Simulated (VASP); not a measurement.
# Pt (Cmcm) in VASP: single point with LDA

Aim: the single point of Pt with LDA.

All numbers are computed with VASP 6.6.1; they aren't measurements. Logs are shortened: lines on timing, memory, paths and dates and some standing lists are left out, and cuts for length are marked.

### 1 The cell of the first run

It takes space group Cmcm (No. 63, orthorhombic). The conventional cell has a = 2.708 Å, b = 4.691 Å, c = 4.677 Å, α = 90.00°, β = 90.00°, γ = 90.00°. Pt (site symmetry m2m) has 12 Pt at 2.71 to 2.84 Å within 3.6 Å.

### 2 Single point, LDA

The input, INCAR:

```
SYSTEM = Pt
  PREC = Accurate
  ENCUT = 520
  EDIFF = 1E-6
  ISMEAR = 0
  SIGMA = 0.15
  LREAL = .FALSE.
  LASPH = .TRUE.
  NELM = 80
  ALGO = Fast
  ISIF = 2
  LWAVE = .FALSE.
  LCHARG = .TRUE.
  LELF = .TRUE.
  LVHAR = .TRUE.
  NBANDS = 28
```

The input, KPOINTS:

```
Automatic mesh
0
G
  18 18 6
  0 0 0
```

The input, POSCAR:

```
Pt
1.0
    2.7082945870      0.0000000000      0.0000000000
   -1.3541472935      2.3454519133      0.0000000000
    0.0000000000      0.0000000000      9.3530207388
Pt
4
Direct
    0.6722093085      0.3444186171      0.3750000000
    0.6722093085      0.3444186171      0.8750000000
    0.3277906915      0.6555813829      0.1250000000
    0.3277906915      0.6555813829      0.6250000000
```

Potentials or basis: VASP PAW LDA potentials, release 64 (Pt).

On the command line:

```sh
> cat potpaw_LDA.64/Pt/POTCAR > POTCAR
> mpirun -np 1 vasp_std > vasp.out
```

OUTCAR:

```text
SYSTEM = Pt
   PREC = Accurate
   ENCUT = 520
   EDIFF = 1E-6
   ISMEAR = 0
   LREAL = .FALSE.
   LASPH = .TRUE.
   NELM = 80
   ISIF = 2

 ion  position               nearest neighbor table
   1  0.672  0.344  0.375-   3 2.80   4 2.80   3 2.80   4 2.80   3 2.84   4 2.84
   2  0.672  0.344  0.875-   3 2.80   4 2.80   3 2.80   4 2.80   3 2.84   4 2.84
   3  0.328  0.656  0.125-   1 2.80   2 2.80   1 2.80   2 2.80   1 2.84   2 2.84
   4  0.328  0.656  0.625-   1 2.80   2 2.80   1 2.80   2 2.80   1 2.84   2 2.84

  LATTYP: Found a hexagonal cell.
 ALAT       =     2.7082945870
 C/A-ratio  =     3.4534724486

  Lattice vectors:

 A1 = (   2.7082945870,   0.0000000000,   0.0000000000)
 A2 = (  -1.3541472935,   2.3454519133,   0.0000000000)
 A3 = (   0.0000000000,   0.0000000000,   9.3530207388)

Analysis of symmetry for initial positions (statically):
=====================================================================
 Subroutine PRICEL returns following result:

  LATTYP: Found a hexagonal cell.
 ALAT       =     2.7082945870
 C/A-ratio  =     1.7267362243

  Lattice vectors:

 A1 = (   2.7082945870,   0.0000000000,   0.0000000000)
 A2 = (  -1.3541472935,   2.3454519133,   0.0000000000)
 A3 = (   0.0000000000,   0.0000000000,   4.6765103694)

   2 primitive cells build up your supercell.

 Routine SETGRP: Setting up the symmetry group for a
 hexagonal supercell.

 Subroutine GETGRP returns: Found  8 space group operations
 (whereof  4 operations were pure point group operations)
 out of a pool of 24 trial point group operations.

The static configuration has the point symmetry C_2h.
 The point group associated with its full space group is D_2h.

Analysis of symmetry for dynamics (positions and initial velocities):
=====================================================================
 Subroutine PRICEL returns following result:

  LATTYP: Found a hexagonal cell.
 ALAT       =     2.7082945870
 C/A-ratio  =     1.7267362243

  Lattice vectors:

 A1 = (   2.7082945870,   0.0000000000,   0.0000000000)
 A2 = (  -1.3541472935,   2.3454519133,   0.0000000000)
 A3 = (   0.0000000000,   0.0000000000,   4.6765103694)

   2 primitive cells build up your supercell.

 Routine SETGRP: Setting up the symmetry group for a
 hexagonal supercell.

 Subroutine GETGRP returns: Found  8 space group operations
 (whereof  4 operations were pure point group operations)
 out of a pool of 24 trial point group operations.

The dynamic configuration has the point symmetry C_2h.
 The point group associated with its full space group is D_2h.

 Subroutine INISYM returns: Found  8 space group operations
 (whereof  4 operations are pure point group operations),
 and found     2 'primitive' translations

----------------------------------------------------------------------------------------

                                     Primitive cell

  volume of cell :      29.7060

  direct lattice vectors                    reciprocal lattice vectors
     2.708294587  0.000000000  0.000000000     0.369236052  0.213178534  0.000000000
    -1.354147294  2.345451913  0.000000000     0.000000000  0.426357068  0.000000000
     0.000000000  0.000000000  4.676510369     0.000000000  0.000000000  0.213834659

  length of vectors
     2.708294587  2.708294587  4.676510369     0.426357068  0.426357068  0.213834659

  position of ions in fractional coordinates (direct lattice)
     0.672209309  0.344418617  0.750000000
     0.327790691  0.655581383  0.250000000

  ion indices of the primitive-cell ions
   primitive index   ion index
                 1           1
                 2           3

----------------------------------------------------------------------------------------

 KPOINTS: Automatic mesh

Automatic generation of k-mesh.
 Grid dimensions read from file:
 generate k-points for:   18   18    6

 Generating k-lattice:

  Cartesian coordinates                     Fractional coordinates (reciprocal lattice)
     0.020513114  0.011843252  0.000000000     0.055555556  0.000000000  0.000000000
     0.000000000  0.023686504  0.000000000     0.000000000  0.055555556  0.000000000
     0.000000000  0.000000000  0.017819555     0.000000000  0.000000000  0.166666667

  Length of vectors
     0.023686504  0.023686504  0.017819555

  Shift w.r.t. Gamma in fractional coordinates (k-lattice)
     0.000000000  0.000000000  0.000000000

 Subroutine IBZKPT returns following result:
 ===========================================

 Found    364 irreducible k-points:

 Following reciprocal coordinates:
            Coordinates               Weight
  0.000000  0.000000  0.000000      1.000000
  0.055556  0.000000  0.000000      4.000000
  0.000000  0.055556  0.000000      2.000000
  0.111111  0.000000  0.000000      4.000000
  0.000000  0.111111  0.000000      2.000000
  0.166667 -0.000000  0.000000      4.000000
[... 16 lines left out ...]
 -0.055556  0.166667  0.000000      4.000000
 -0.166667  0.111111  0.000000      4.000000
 [... further k-points ...]
   k-points           NKPTS =    364   k-points in BZ     NKDIM =    364   number of bands    NBANDS=     28
   number of dos      NEDOS =    301   number of ions     NIONS =      4
   total plane-waves  NPLWV =  28000
   dimension x,y,z NGX =    20 NGY =   20 NGZ =   70
   dimension x,y,z NGXF=    40 NGYF=   40 NGZF=  140
   ions per type =               4
   NGX,Y,Z   is equivalent  to a cutoff of  12.28, 12.28, 12.44 a.u.
   NGXF,Y,Z  is equivalent  to a cutoff of  24.55, 24.55, 24.88 a.u.
 SYSTEM =  Pt
   PREC   = accura    normal or accurate (medium, high low for compatibility)
   ISTART =      0    job   : 0-new  1-cont  2-samecut
   ICHARG =      2    charge: 1-file 2-atom 10-const
   ISPIN  =      1    spin polarized calculation?
   LNONCOLLINEAR =      F non collinear calculations
   LSORBIT =      F    spin-orbit coupling
   LASPH  =      T    aspherical Exc in radial PAW
   ENCUT  =  520.0 eV  38.22 Ry    6.18 a.u.   5.04  5.04 17.39*2*pi/ulx,y,z
   NELM   =     80;   NELMIN=  2; NELMDL= -5     # of ELM steps
   EDIFF  = 0.1E-05   stopping-criterion for ELM
   LREAL  =      F    real-space projection
   EDIFFG = 0.1E-04   stopping-criterion for IOM
   NSW    =      0    number of steps for IOM
   IBRION =     -1    ionic relax: 0-MD 1-quasi-New 2-CG
   NFREE  =      0    steps in history (QN), initial steepest desc. (CG)
   ISIF   =      2    stress and relaxation
   ISYM   =      2    0-nonsym 1-usesym 2-fastsym
   POTIM  = 0.5000    time-step for ionic-motion
   TEBEG  =    0.0;   TEEND  =   0.0 temperature during run
   PSTRESS=    0.0 pullay stress
   NELECT =      40.0000    total number of electrons
   NUPDOWN=      -1.0000    fix difference up-down
   EMIN   =  10.00;   EMAX   =-10.00  energy-range for DOS
   EFERMI =   0.00;   METHOD = LEGACY
   ISMEAR =     0;   SIGMA  =   0.15  broadening in eV -4-tet -1-fermi 0-gaus
   EFERMI_NEDOS =   21; number of points for ismear=-14 and -15
   IALGO  =     68    algorithm
   IMIX   =      4    mixing-type and parameters
     AMIX     =   0.40;   BMIX     =  1.00
     AMIX_MAG =   1.60;   BMIX_MAG =  1.00
  volume/ion in A,a.u.               =      14.85       100.23
  Fermi-wavevector in a.u.,A,eV,Ry     =   1.434840  2.711454 28.011198  2.058765
  Thomas-Fermi vector in A             =   2.554204
   LORBIT       =      0    0 simple, 1 ext, 2 COOP (PROOUT), +10 PAW based schemes
   GGA     = CA    functional components
   LHFCALC =     F    Hartree Fock is set to
   AEXX    =    0.0000 exact exchange contribution
   IVDW    =     0    specifies the selected vdW correction
   LEPSILON=     F    determine dielectric tensor
   LRPA    =     F    only Hartree local field effects (RPA)
 non-spin polarized calculation
 RMM-DIIS sequential band-by-band and
 Gauss-broadening in eV      SIGMA  =   0.15
  energy-cutoff  :      520.00
  volume of cell :       59.41
 maximum number of plane-waves:      1629
   NGX = 11   NGY = 11   NGZ = 35

 number of electron      39.9999996 magnetization

 Free energy of the ion-electron system (eV)
  ---------------------------------------------------
  ext. energy  EPLUGINS =         0.00000000
  ---------------------------------------------------
  free energy    TOTEN  =       -29.80183371 eV

  energy without entropy =      -29.72403755  energy(sigma->0) =      -29.76293563

 E-fermi :  11.4134     XC(G=0): -13.7717

 val. band max:       11.4131186832   @ k =  -0.4444   0.3889   0.1667
 cond. band min:      11.4142494217   @ k =   0.3333   0.1111   0.0000
 fundamental gap:      0.0011307385
 Fermi energy:        11.4134267539

 k-point     1 :       0.0000    0.0000    0.0000
  band No.  band energies     occupation
      1       1.0174      2.00000
      2       2.8526      2.00000
      3       2.8526      2.00000
      4       3.7211      2.00000
      5       7.0373      2.00000
      6       7.0373      2.00000
[... 20 lines left out ...]
     27      23.8537      0.00000
     28      26.3749      0.00000

 k-point     2 :       0.0556    0.0000    0.0000
  band No.  band energies     occupation
      1       1.1365      2.00000
      2       2.9696      2.00000
      3       2.9696      2.00000
      4       3.8323      2.00000
      5       6.9591      2.00000
      6       6.9591      2.00000
[... 20 lines left out ...]
     27      23.9219      0.00000
     28      26.5627      0.00000

 k-point     3 :       0.0000    0.0556    0.0000
  band No.  band energies     occupation
      1       1.1360      2.00000
      2       2.9689      2.00000
      3       2.9689      2.00000
      4       3.8301      2.00000
      5       6.9671      2.00000
      6       6.9671      2.00000
[... 20 lines left out ...]
     27      23.9285      0.00000
     28      26.5767      0.00000

 k-point     4 :       0.1111    0.0000    0.0000
  band No.  band energies     occupation
      1       1.4845      2.00000
      2       3.3023      2.00000
      3       3.3023      2.00000
      4       4.1463      2.00000
      5       6.7639      2.00000
      6       6.7639      2.00000
[... 578 lines left out ...]
     27      24.2398      0.00000
     28      27.1641      0.00000

 k-point    23 :      -0.0556    0.1667    0.0000
  band No.  band energies     occupation
      1       1.8159      2.00000
      2       3.6053      2.00000
      3       3.6053      2.00000
      4       4.4187      2.00000
      5       6.6388      2.00000
      6       6.6388      2.00000
[... 20 lines left out ...]
     27      24.2661      0.00000
     28      27.2455      0.00000

 k-point    24 :      -0.1667    0.1111    0.0000
  band No.  band energies     occupation
      1       1.8206      2.00000
      2       3.6104      2.00000
      3       3.6104      2.00000
      4       4.4371      2.00000
      5       6.6031      2.00000
      6       6.6031      2.00000
[... 20 lines left out ...]
     27      24.2200      0.00000
     28      27.1236      0.00000

 [... further k-points ...]
[... 5 lines left out ...]
  --------------------------------------------------------------------------------------
  -------------------------------------------------------------------------------------
  Total        0.4857922      0.3899383      0.1475636      0.0000000      0.0000000      0.0000000
  in kB       13.1004684     10.5155543      3.9793796      0.0000000      0.0000000      0.0000000
  external PRESSURE =       9.1984674 kB  Pullay stress =       0.0000000 kB

 VOLUME and BASIS-vectors are now :
 -----------------------------------------------------------------------------
  energy-cutoff  :      520.00
  volume of cell :       59.41
      direct lattice vectors                 reciprocal lattice vectors
     2.708294587  0.000000000  0.000000000     0.369236052  0.213178534  0.000000000
    -1.354147294  2.345451913  0.000000000     0.000000000  0.426357068  0.000000000
     0.000000000  0.000000000  9.353020739     0.000000000  0.000000000  0.106917329

 POSITION                                       TOTAL-FORCE (eV/Angst)
 -----------------------------------------------------------------------------------
      1.35415      0.80782      3.50738        -0.000000      0.012964      0.000000
      1.35415      0.80782      8.18389        -0.000000      0.012964     -0.000000
      0.00000      1.53763      1.16913         0.000000     -0.012964      0.000000
      0.00000      1.53763      5.84564         0.000000     -0.012964     -0.000000
 -----------------------------------------------------------------------------------
    total drift:                               -0.000000      0.000000     -0.000000

  FREE ENERGIE OF THE ION-ELECTRON SYSTEM (eV)
  ---------------------------------------------------
  free  energy   TOTEN  =       -29.8018337129 eV

  energy  without entropy=      -29.7240375540  energy(sigma->0) =      -29.76293563
```

It took 14 min on 1 thread of AMD EPYC 7R43 (Zen 3), shared host; peak memory 0.46 GiB.

Results:

```yaml
Free_energy: -29.8018 eV
Pressure: 0.9 GPa
Largest_force: 0.013 eV/Å
Band_gap_on_the_k_mesh: zero (bands 20 and 21 overlap by 1.39 eV)
```

Forces in eV/Å, atoms in the order of the input:
```
Pt   0.000  0.013  0.000
Pt   0.000  0.013  0.000
Pt   0.000 -0.013  0.000
Pt   0.000 -0.013  0.000
```

Stress tensor (GPa, compression positive):
```
1.31 0.00 0.00
0.00 1.05 0.00
0.00 0.00 0.40
```

Caveat: spin-orbit coupling is left out, which moves the levels of the heavy elements.
